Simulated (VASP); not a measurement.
# MnO2 (P4_2/mnm) in VASP: further runs, part 2 of 2

VASP 6.6.1. The steps go on from the part before.

## 3. Single point, PBE

File INCAR:

```
SYSTEM = MnO2
PREC = Accurate
ENCUT = 600
EDIFF = 1E-6
ISMEAR = -1
SIGMA = 0.02
LREAL = .False.
LASPH = .True.
NELM = 120
ALGO = Normal
ISIF = 2
LWAVE = .False.
LCHARG = .False.
GGA = PE
NBANDS = 36
GGA_COMPAT = .False.
```

File KPOINTS:

```
Automatic mesh
0
Gamma
  5 5 7
  0 0 0
```

File POSCAR:

```
MnO2
1.0
    4.3983000000      0.0000000000      0.0000000000
    0.0000000000      4.3983000000      0.0000000000
    0.0000000000      0.0000000000      2.8730000000
Mn O
2 4
Direct
    0.0000000000      0.0000000000      0.0000000000
    0.5000000000      0.5000000000      0.5000000000
    0.3051500000      0.3051500000      0.0000000000
    0.1948500000      0.8051500000      0.5000000000
    0.6948500000      0.6948500000      0.0000000000
    0.8051500000      0.1948500000      0.5000000000
```

Potentials or basis: VASP PAW PBE potentials, release 64 (Mn_sv, O).

Run with:

```console
cat potpaw_PBE.64/Mn_sv/POTCAR potpaw_PBE.64/O/POTCAR > POTCAR
mpirun -np 1 vasp_std > vasp.out
```

OUTCAR:

```text
SYSTEM = MnO2
   PREC = Accurate
   ENCUT = 600
   EDIFF = 1E-6
   ISMEAR = -1
   LREAL = .False.
   LASPH = .True.
   NELM = 120
   ISIF = 2
   GGA = PE

 ion  position               nearest neighbor table
   1  0.000  0.000  0.000-   4 1.88   6 1.88   4 1.88   6 1.88   5 1.90   3 1.90
   2  0.500  0.500  0.500-   3 1.88   5 1.88   3 1.88   5 1.88   4 1.90   6 1.90
   3  0.305  0.305  0.000-   2 1.88   2 1.88   1 1.90
   4  0.195  0.805  0.500-   1 1.88   1 1.88   2 1.90
   5  0.695  0.695  0.000-   2 1.88   2 1.88   1 1.90
   6  0.805  0.195  0.500-   1 1.88   1 1.88   2 1.90

  LATTYP: Found a simple tetragonal cell.
 ALAT       =     4.3983000000
 C/A-ratio  =     0.6532069209

  Lattice vectors:

 A1 = (   4.3983000000,   0.0000000000,   0.0000000000)
 A2 = (   0.0000000000,   4.3983000000,   0.0000000000)
 A3 = (   0.0000000000,   0.0000000000,   2.8730000000)

Analysis of symmetry for initial positions (statically):
=====================================================================
 Subroutine PRICEL returns:
 Original cell was already a primitive cell.

 Routine SETGRP: Setting up the symmetry group for a
 simple tetragonal supercell.

 Subroutine GETGRP returns: Found 16 space group operations
 (whereof  8 operations were pure point group operations)
 out of a pool of 16 trial point group operations.

The static configuration has the point symmetry D_2h.
 The point group associated with its full space group is D_4h.

Analysis of symmetry for dynamics (positions and initial velocities):
=====================================================================
 Subroutine PRICEL returns:
 Original cell was already a primitive cell.

 Routine SETGRP: Setting up the symmetry group for a
 simple tetragonal supercell.

 Subroutine GETGRP returns: Found 16 space group operations
 (whereof  8 operations were pure point group operations)
 out of a pool of 16 trial point group operations.

The dynamic configuration has the point symmetry D_2h.
 The point group associated with its full space group is D_4h.
[... 128 lines left out ...]
  Fermi-wavevector in a.u.,A,eV,Ry     =   1.621453  3.064101 35.771202  2.629109
  Thomas-Fermi vector in A             =   2.715226
   LORBIT       =      0    0 simple, 1 ext, 2 COOP (PROOUT), +10 PAW based schemes
   GGA     = PE    functional components
   LHFCALC =     F    Hartree Fock is set to
   AEXX    =    0.0000 exact exchange contribution
   IVDW    =     0    specifies the selected vdW correction
   LEPSILON=     F    determine dielectric tensor
   LRPA    =     F    only Hartree local field effects (RPA)
 non-spin polarized calculation
  energy-cutoff  :      600.00
  volume of cell :       55.58
 maximum number of plane-waves:      1883
 NGX is ok and might be reduce to    36
   NGX = 17   NGY = 17   NGZ = 11

 number of electron      53.9999940 magnetization

 Free energy of the ion-electron system (eV)
  ---------------------------------------------------
  ext. energy  EPLUGINS =         0.00000000
  ---------------------------------------------------
  free energy    TOTEN  =       -46.80729578 eV

  energy without entropy =      -46.79298211  energy(sigma->0) =      -46.80013894

 E-fermi :   6.7399     XC(G=0): -12.0913

 val. band max:        6.7378980229   @ k =   0.4000   0.0000   0.0000
 cond. band min:       6.7430052682   @ k =   0.4000   0.2000   0.2857
 fundamental gap:      0.0051072454
 Fermi energy:         6.7398570898

 k-point     1 :       0.0000    0.0000    0.0000
  band No.  band energies     occupation
      1     -73.2881      2.00000
      2     -73.2850      2.00000
      3     -42.1194      2.00000
      4     -42.1194      2.00000
      5     -41.9771      2.00000
      6     -41.9771      2.00000
[... 925 lines left out ...]
     35      18.3882      0.00000
     36      18.7184      0.00000

------------------------ aborting loop because EDIFF is reached ----------------------------------------

  FORCE on cell =-STRESS in cart. coord.  units (eV):
  Direction    XX          YY          ZZ          XY          YZ          ZX
  --------------------------------------------------------------------------------------
  -------------------------------------------------------------------------------------
  Total       -2.0067527     -2.0067527     -4.4258614      0.0000000      0.0000000      0.0000000
  in kB      -57.8494351    -57.8494351   -127.5860126      0.0000000      0.0000000      0.0000000
  external PRESSURE =     -81.0949609 kB  Pullay stress =       0.0000000 kB

 VOLUME and BASIS-vectors are now :
 -----------------------------------------------------------------------------
  energy-cutoff  :      600.00
  volume of cell :       55.58
      direct lattice vectors                 reciprocal lattice vectors
     4.398300000  0.000000000  0.000000000     0.227360571  0.000000000  0.000000000
     0.000000000  4.398300000  0.000000000     0.000000000  0.227360571  0.000000000
     0.000000000  0.000000000  2.873000000     0.000000000  0.000000000  0.348068221

 POSITION                                       TOTAL-FORCE (eV/Angst)
 -----------------------------------------------------------------------------------
      0.00000      0.00000      0.00000         0.000000      0.000000     -0.000000
      2.19915      2.19915      1.43650         0.000000      0.000000     -0.000000
      1.34214      1.34214      0.00000        -0.227041     -0.227041     -0.000000
      0.85701      3.54129      1.43650         0.227041     -0.227041     -0.000000
      3.05616      3.05616      0.00000         0.227041      0.227041      0.000000
      3.54129      0.85701      1.43650        -0.227041      0.227041      0.000000
 -----------------------------------------------------------------------------------
    total drift:                                0.000000      0.000000      0.000000

  FREE ENERGIE OF THE ION-ELECTRON SYSTEM (eV)
  ---------------------------------------------------
  free  energy   TOTEN  =       -46.8072957797 eV

  energy  without entropy=      -46.7929821068  energy(sigma->0) =      -46.80013894
```

Wall time 25 s (1 thread of Intel Xeon 6975P-C (Granite Rapids), shared host); peak memory 0.19 GiB.

Results:

| Property | Result |
| --- | --- |
| Free energy | -46.8073 eV |
| Pressure | -8.1 GPa |
| Largest force | 0.321 eV/Å |
| Band gap on the k mesh | zero (band 27 reaches 6.93 eV, above the bottom of band 28 at 6.18 eV) |

Forces in eV/Å, atoms in the order of the input:
```
Mn   0.000  0.000  0.000
Mn   0.000  0.000  0.000
O   -0.227 -0.227  0.000
O    0.227 -0.227  0.000
O    0.227  0.227  0.000
O   -0.227  0.227  0.000
```

Stress tensor (GPa, compression positive):
```
 -5.78   0.00   0.00
  0.00  -5.78   0.00
  0.00   0.00 -12.76
```

Caveat: the run has no spin polarisation; semilocal functionals often make such compounds metallic where correlation or magnetic order opens a gap, which also shifts bond lengths. With open d or f shells a metallic result of PBE can be an artefact of self-interaction; +U or a hybrid may open a gap.
